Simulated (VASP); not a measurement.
# Hg2SeCl6 (a cell with a defect) in VASP: a series of runs, part 2 of 2

VASP 6.6.1.

### 3 Single point, PBE

INCAR reads:

```
PREC = Accurate ; ENCUT = 520
EDIFF = 1E-6 ; ISMEAR = -1
SIGMA = 0.1 ; LREAL = False
LASPH = True ; NELM = 100
ALGO = Normal ; ISIF = 2
LWAVE = False ; LCHARG = False
GGA = PE ; NBANDS = 46
```

KPOINTS reads:

```
Automatic mesh
0
Gamma
  3 3 3
```

POSCAR reads:

```
Hg2SeCl6
1.0
   -0.0882640000      4.9734160000      4.8741270000
    4.8683350000     -0.0699970000      4.8558590000
    4.9694210000      5.0562350000     -0.1710830000
Hg Se Cl
2 1 6
Direct
    0.2518067538      0.2567574364      0.2363473043
    0.7354016275      0.7559124824      0.7504214866
    1.0002970848      0.9954165014      0.0010299447
    0.7536241131      0.2434063519      0.2557914124
    0.2469661356      0.7450611663      0.2414224647
    0.2415370846      0.7521781086      0.7635841312
    0.7546680420      0.2329857669      0.7728699694
    0.2555059128      0.2474965247      0.7627437845
    0.7488353523      0.7698306665      0.2385846612
```

Potentials or basis: VASP PAW PBE potentials, release 64 (Hg, Se, Cl).

Started as:

```console
$ cat potpaw_PBE.64/Hg/POTCAR potpaw_PBE.64/Se/POTCAR potpaw_PBE.64/Cl/POTCAR > POTCAR
$ mpirun -np 1 vasp_std > vasp.out
```

OUTCAR:

```text
PREC = Accurate
   ENCUT = 520
   EDIFF = 1E-6
   ISMEAR = -1
   LREAL = False
   LASPH = True
   NELM = 100
   ISIF = 2
   GGA = PE

 ion  position               nearest neighbor table
   1  0.252  0.257  0.236-
   2  0.735  0.756  0.750-
   3  0.000  0.995  0.001-   9 2.36   6 2.39   7 2.39   5 2.46   4 2.50   8 2.51
   4  0.754  0.243  0.256-   3 2.50
   5  0.247  0.745  0.241-   3 2.46
   6  0.242  0.752  0.764-   3 2.39
   7  0.755  0.233  0.773-   3 2.39
   8  0.256  0.247  0.763-   3 2.51
   9  0.749  0.770  0.239-   3 2.36

  LATTYP: Found a triclinic cell.
 ALAT       =    12.0862970597
 B/A-ratio  =     0.5689422835
 C/A-ratio  =     0.5911083455
 COS(alpha) =     0.0023994750
 COS(beta)  =     0.2879185947
 COS(gamma) =     0.8624643562

  Lattice vectors:

 A1 = (  -9.8249340000,   5.1134100000,  -4.8375910000)
 A2 = (  -4.8683350000,   0.0699970000,  -4.8558590000)
 A3 = (  -5.0576850000,  -0.0828190000,   5.0452100000)

Analysis of symmetry for initial positions (statically):
=====================================================================
 Subroutine PRICEL returns:
 Original cell was already a primitive cell.

 Routine SETGRP: Setting up the symmetry group for a
 triclinic supercell.

 Subroutine GETGRP returns: Found  1 space group operations
 (whereof  1 operations were pure point group operations)
 out of a pool of  2 trial point group operations.

The static configuration has the point symmetry C_1 .

Analysis of symmetry for dynamics (positions and initial velocities):
=====================================================================
 Subroutine PRICEL returns:
 Original cell was already a primitive cell.

 Routine SETGRP: Setting up the symmetry group for a
 triclinic supercell.

 Subroutine GETGRP returns: Found  1 space group operations
 (whereof  1 operations were pure point group operations)
 out of a pool of  2 trial point group operations.

The dynamic configuration has the point symmetry C_1 .

 Subroutine INISYM returns: Found  1 space group operations
 (whereof  1 operations are pure point group operations),
 and found     1 'primitive' translations

----------------------------------------------------------------------------------------

                                     Primitive cell

  volume of cell :     247.9951

  direct lattice vectors                    reciprocal lattice vectors
    -0.088264000  4.973416000  4.874127000    -0.098955124  0.100662045  0.100660405
     4.868335000 -0.069997000  4.855859000     0.102806851 -0.097608725  0.101458772
     4.969421000  5.056235000 -0.171083000     0.098757508  0.097411109 -0.097607065

  length of vectors
     6.964177716  6.876405448  7.091539103     0.173370935  0.174328983  0.169614589

  position of ions in fractional coordinates (direct lattice)
     0.251806754  0.256757436  0.236347304
     0.735401628  0.755912482  0.750421487
     0.000297085  0.995416501  0.001029945
     0.753624113  0.243406352  0.255791412
     0.246966136  0.745061166  0.241422465
[... 50 lines left out ...]
 -0.000000  0.000000  0.333333      2.000000
  0.333333  0.000000  0.333333      2.000000
 -0.333333  0.000000  0.333333      2.000000
  0.000000  0.333333  0.333333      2.000000
  0.333333  0.333333  0.333333      2.000000
 -0.333333  0.333333  0.333333      2.000000
 -0.000000 -0.333333  0.333333      2.000000
  0.333333 -0.333333  0.333333      2.000000
 -0.333333 -0.333333  0.333333      2.000000
   k-points           NKPTS =     14   k-points in BZ     NKDIM =     14   number of bands    NBANDS=     46
   number of dos      NEDOS =    301   number of ions     NIONS =      9
   total plane-waves  NPLWV = 157464
   dimension x,y,z NGX =    54 NGY =   54 NGZ =   54
   dimension x,y,z NGXF=   108 NGYF=  108 NGZF=  108
   ions per type =               2   1   6
   NGX,Y,Z   is equivalent  to a cutoff of  12.89, 13.06, 12.66 a.u.
   NGXF,Y,Z  is equivalent  to a cutoff of  25.78, 26.11, 25.32 a.u.
 SYSTEM =  unknown system
   PREC   = accura    normal or accurate (medium, high low for compatibility)
   ISTART =      0    job   : 0-new  1-cont  2-samecut
   ICHARG =      2    charge: 1-file 2-atom 10-const
   ISPIN  =      1    spin polarized calculation?
   LNONCOLLINEAR =      F non collinear calculations
   LSORBIT =      F    spin-orbit coupling
   LASPH  =      T    aspherical Exc in radial PAW
   ENCUT  =  520.0 eV  38.22 Ry    6.18 a.u.  12.95 12.79 13.19*2*pi/ulx,y,z
   NELM   =    100;   NELMIN=  2; NELMDL= -5     # of ELM steps
   EDIFF  = 0.1E-05   stopping-criterion for ELM
   LREAL  =      F    real-space projection
   EDIFFG = 0.1E-04   stopping-criterion for IOM
   NSW    =      0    number of steps for IOM
   IBRION =     -1    ionic relax: 0-MD 1-quasi-New 2-CG
   NFREE  =      0    steps in history (QN), initial steepest desc. (CG)
   ISIF   =      2    stress and relaxation
   ISYM   =      2    0-nonsym 1-usesym 2-fastsym
   POTIM  = 0.5000    time-step for ionic-motion
   TEBEG  =    0.0;   TEEND  =   0.0 temperature during run
   PSTRESS=    0.0 pullay stress
   NELECT =      72.0000    total number of electrons
   NUPDOWN=      -1.0000    fix difference up-down
   EMIN   =  10.00;   EMAX   =-10.00  energy-range for DOS
   EFERMI =   0.00;   METHOD = LEGACY
   ISMEAR =    -1;   SIGMA  =   0.10  broadening in eV -4-tet -1-fermi 0-gaus
   EFERMI_NEDOS =   21; number of points for ismear=-14 and -15
   IALGO  =     38    algorithm
   IMIX   =      4    mixing-type and parameters
     AMIX     =   0.40;   BMIX     =  1.00
     AMIX_MAG =   1.60;   BMIX_MAG =  1.00
  volume/ion in A,a.u.               =      27.56       185.95
  Fermi-wavevector in a.u.,A,eV,Ry     =   1.084022  2.048504 15.988245  1.175103
  Thomas-Fermi vector in A             =   2.220102
   LORBIT       =      0    0 simple, 1 ext, 2 COOP (PROOUT), +10 PAW based schemes
   GGA     = PE    functional components
   LHFCALC =     F    Hartree Fock is set to
   AEXX    =    0.0000 exact exchange contribution
   IVDW    =     0    specifies the selected vdW correction
   LEPSILON=     F    determine dielectric tensor
   LRPA    =     F    only Hartree local field effects (RPA)
 non-spin polarized calculation
  energy-cutoff  :      520.00
  volume of cell :      248.00
 maximum number of plane-waves:      6694
 NGX is ok and might be reduce to    54
   NGX = 25   NGY = 25   NGZ = 27

 number of electron      72.0000001 magnetization

 Free energy of the ion-electron system (eV)
  ---------------------------------------------------
  ext. energy  EPLUGINS =         0.00000000
  ---------------------------------------------------
  free energy    TOTEN  =       -16.33236504 eV

  energy without entropy =      -16.17274885  energy(sigma->0) =      -16.25255694

 E-fermi :   0.4084     XC(G=0):  -8.5771

 val. band max:        0.3408236905   @ k =   0.3333   0.3333   0.3333
 cond. band min:       0.4691709763   @ k =   0.3333   0.0000   0.3333
 fundamental gap:      0.1283472858
 Fermi energy:         0.4084465013

 k-point     1 :       0.0000    0.0000    0.0000
  band No.  band energies     occupation
      1     -15.9265      2.00000
      2     -13.8658      2.00000
      3     -13.8388      2.00000
      4     -13.6605      2.00000
      5     -13.3070      2.00000
      6     -13.2077      2.00000
[... 675 lines left out ...]
     45       6.5531      0.00000
     46       7.0876      0.00000

------------------------ aborting loop because EDIFF is reached ----------------------------------------

  FORCE on cell =-STRESS in cart. coord.  units (eV):
  Direction    XX          YY          ZZ          XY          YZ          ZX
  --------------------------------------------------------------------------------------
  -------------------------------------------------------------------------------------
  Total       -1.5673937     -1.2057029     -1.3606807      0.1133525     -0.0777186      0.3861116
  in kB      -10.1261771     -7.7894672     -8.7907039      0.7323162     -0.5021022      2.4944815
  external PRESSURE =      -8.9021160 kB  Pullay stress =       0.0000000 kB

 VOLUME and BASIS-vectors are now :
 -----------------------------------------------------------------------------
  energy-cutoff  :      520.00
  volume of cell :      248.00
      direct lattice vectors                 reciprocal lattice vectors
    -0.088264000  4.973416000  4.874127000    -0.098955124  0.100662045  0.100660405
     4.868335000 -0.069997000  4.855859000     0.102806851 -0.097608725  0.101458772
     4.969421000  5.056235000 -0.171083000     0.098757508  0.097411109 -0.097607065

 POSITION                                       TOTAL-FORCE (eV/Angst)
 -----------------------------------------------------------------------------------
      2.40227      2.42940      2.43368        -0.038018     -0.065078      0.024692
      7.34429      7.39885      7.12666         0.038952     -0.039411     -0.001787
      4.85111     -0.06299      4.83487         0.384163      0.222251      0.259761
      2.38960      5.02439      4.81144        -0.299785      0.059604      0.104206
      4.80514      2.39680      4.78035         0.016803     -0.123517     -0.021866
      7.43511      5.00947      4.69912         0.035503     -0.075225     -0.016545
      4.90836      7.64478      4.67747        -0.010724     -0.028242      0.129341
      4.97274      5.11002      2.31668        -0.001267      0.011918     -0.375133
      4.86733      4.87672      7.34729        -0.125626      0.037700     -0.102670
 -----------------------------------------------------------------------------------
    total drift:                               -0.000134      0.000320      0.000268

  FREE ENERGIE OF THE ION-ELECTRON SYSTEM (eV)
  ---------------------------------------------------
  free  energy   TOTEN  =       -16.3323650379 eV

  energy  without entropy=      -16.1727488497  energy(sigma->0) =      -16.25255694
```

It took 1.8 min on 1 thread of Intel Xeon 6975P-C (Granite Rapids), shared host; peak memory 0.47 GiB.

What came out:

```yaml
Free_energy: -16.3324 eV
Pressure: -0.9 GPa
Largest_force: 0.514 eV/Å
Band_gap_on_the_k_mesh: zero (band 36 reaches 0.59 eV, above the bottom of band 37 at -0.33 eV)
```

Forces on the atoms (eV/Å):
```
Hg  -0.038 -0.065  0.025
Hg   0.039 -0.039 -0.002
Se   0.384  0.222  0.260
Cl  -0.300  0.060  0.104
Cl   0.017 -0.124 -0.022
Cl   0.036 -0.075 -0.017
Cl  -0.011 -0.028  0.129
Cl  -0.001  0.012 -0.375
Cl  -0.126  0.038 -0.103
```

Caveat: the k points lie up to 0.37 Å⁻¹ apart; spin-orbit coupling is left out, which moves the levels of the heavy elements.

### 4 Single point, PBE

INCAR reads:

```
SYSTEM = Hg2SeCl6
PREC = Accurate
ENCUT = 520
EDIFF = 1E-6
ISMEAR = -1
SIGMA = 0.1
LREAL = .FALSE.
LASPH = .TRUE.
NELM = 100
ALGO = Normal
ISIF = 2
LWAVE = .FALSE.
LCHARG = .FALSE.
GGA = PE
NBANDS = 46
```

KPOINTS reads:

```
regular mesh
0
G
  3 3 3
  0 0 0
```

POSCAR reads:

```
Hg2SeCl6
1.0
   -0.0882640000      4.9734160000      4.8741270000
    4.8683350000     -0.0699970000      4.8558590000
    4.9694210000      5.0562350000     -0.1710830000
Hg Se Cl
2 1 6
Direct
    0.2521582762      0.2569397098      0.2356427270
    0.7341112256      0.7563557121      0.7508755261
    1.0009563483      0.9971677667     -0.0007514615
    0.7529331100      0.2441273394      0.2582462257
    0.2498651043      0.7404260989      0.2425956266
    0.2461446119      0.7454982718      0.7618208196
    0.7555127927      0.2343404034      0.7729596654
    0.2536217271      0.2529592286      0.7636168081
    0.7469029947      0.7661663150      0.2411440606
```

Started as:

```console
$ cat potpaw_PBE.64/Hg/POTCAR potpaw_PBE.64/Se/POTCAR potpaw_PBE.64/Cl/POTCAR > POTCAR
$ mpirun -np 1 vasp_std > vasp.out
```

Wall time 1.9 min (1 thread of Intel Xeon 6975P-C (Granite Rapids), shared host); peak memory 0.47 GiB.

It converged, with:

| Quantity | Value |
| --- | --- |
| Free energy | -16.3056 eV |
| Pressure | -1.4 GPa |
| Largest force | 0.537 eV/Å |
| Band gap on the k mesh | zero (band 36 reaches 0.59 eV, above the bottom of band 37 at -0.32 eV) |

Forces on the atoms (eV/Å):
```
Hg  -0.030 -0.067  0.032
Hg   0.034 -0.043 -0.007
Se   0.304  0.335  0.071
Cl  -0.485  0.068  0.088
Cl   0.025 -0.276 -0.003
Cl   0.342 -0.103  0.043
Cl  -0.030  0.042  0.121
Cl  -0.049  0.026 -0.534
Cl  -0.112  0.019  0.188
```

Stress tensor (GPa, compression positive):
```
-1.61  0.10  0.23
 0.10 -1.04 -0.02
 0.23 -0.02 -1.42
```

Levels at points of the mesh, in eV from the Fermi level:
```
           k point  band 32  band 33  band 34  band 35  band 36  band 37  band 38  band 39  band 40  band 41
(0.00, 0.00, 0.00)    -1.39    -1.33    -1.12    -0.85    -0.80    -0.74     2.02     2.09     2.26     6.84
```

Caveat: the k points lie up to 0.37 Å⁻¹ apart; spin-orbit coupling is left out, which moves the levels of the heavy elements.

### 5 Molecular dynamics, PBE

INCAR reads:

```
  PREC = Accurate
  ENCUT = 520
  EDIFF = 1E-5
  ISMEAR = -1
  SIGMA = 0.1
  LREAL = F
  LASPH = T
  NELM = 100
  ALGO = Normal
  ISIF = 2
  LWAVE = F
  LCHARG = F
  GGA = PE
  NBANDS = 46
  IBRION = 0
  NSW = 20
  POTIM = 1.5
  TEBEG = 100.0
  TEEND = 100.0
  ISYM = 0
  NELMIN = 4
  RANDOM_SEED = 493643 0 0
  MDALGO = 1
  ANDERSEN_PROB = 0.0
```

KPOINTS reads:

```
regular mesh
0
Gamma
  3 3 3
```

POSCAR reads:

```
Hg2SeCl6
1.0
   -0.0882640000      4.9734160000      4.8741270000
    4.8683350000     -0.0699970000      4.8558590000
    4.9694210000      5.0562350000     -0.1710830000
Hg Se Cl
2 1 6
Direct
    0.2509870000      0.2564010000      0.2377980000
    0.7382900000      0.7550000000      0.7493680000
    0.9991030000      0.9937010000      0.0060390000
    0.7581460000      0.2406670000      0.2481420000
    0.2396440000      0.7559030000      0.2388490000
    0.2311520000      0.7666220000      0.7663330000
    0.7531530000      0.2316170000      0.7709480000
    0.2574910000      0.2325250000      0.7631870000
    0.7525050000      0.7746260000      0.2341320000
```

Started as:

```console
$ cat potpaw_PBE.64/Hg/POTCAR potpaw_PBE.64/Se/POTCAR potpaw_PBE.64/Cl/POTCAR > POTCAR
$ mpirun -np 1 vasp_std > vasp.out
```

Run time: 11 min. Hardware: 1 thread of Intel Xeon 6975P-C (Granite Rapids), shared host; peak memory 0.65 GiB.

Step by step:
| step | potential energy change (eV) | largest force (eV/Å) | pressure (GPa) | volume (Å³) | temperature (K) |
| --- | --- | --- | --- | --- | --- |
| 1 | 0.0000 | 0.7470 | 0.35 | 248.00 | 100 |
| 2 | -0.0014 | 0.7525 | 0.34 | 248.00 | 102 |
| 3 | -0.0034 | 0.7562 | 0.32 | 248.00 | 104 |
| 4 | -0.0059 | 0.7509 | 0.29 | 248.00 | 106 |
| 5 | -0.0089 | 0.7428 | 0.25 | 248.00 | 109 |
| 6 | -0.0122 | 0.7275 | 0.20 | 248.00 | 112 |
| 7 | -0.0158 | 0.7094 | 0.15 | 248.00 | 116 |
| 8 | -0.0195 | 0.6858 | 0.09 | 248.00 | 119 |
| 9 | -0.0233 | 0.6575 | 0.03 | 248.00 | 123 |
| 10 | -0.0270 | 0.6251 | -0.04 | 248.00 | 127 |
| 11 | -0.0306 | 0.5888 | -0.11 | 248.00 | 130 |
| 12 | -0.0339 | 0.5494 | -0.18 | 248.00 | 133 |
| 13 | -0.0367 | 0.5067 | -0.25 | 248.00 | 136 |
| 14 | -0.0392 | 0.4619 | -0.33 | 248.00 | 138 |
| 15 | -0.0410 | 0.4149 | -0.41 | 248.00 | 140 |
| 16 | -0.0423 | 0.3666 | -0.48 | 248.00 | 141 |
| 17 | -0.0429 | 0.3448 | -0.56 | 248.00 | 142 |
| 18 | -0.0428 | 0.3551 | -0.64 | 248.00 | 142 |
| 19 | -0.0421 | 0.3755 | -0.71 | 248.00 | 141 |
| 20 | -0.0407 | 0.4047 | -0.78 | 248.00 | 140 |

Caveat: the k points lie up to 0.37 Å⁻¹ apart; spin-orbit coupling is left out, which moves the levels of the heavy elements.
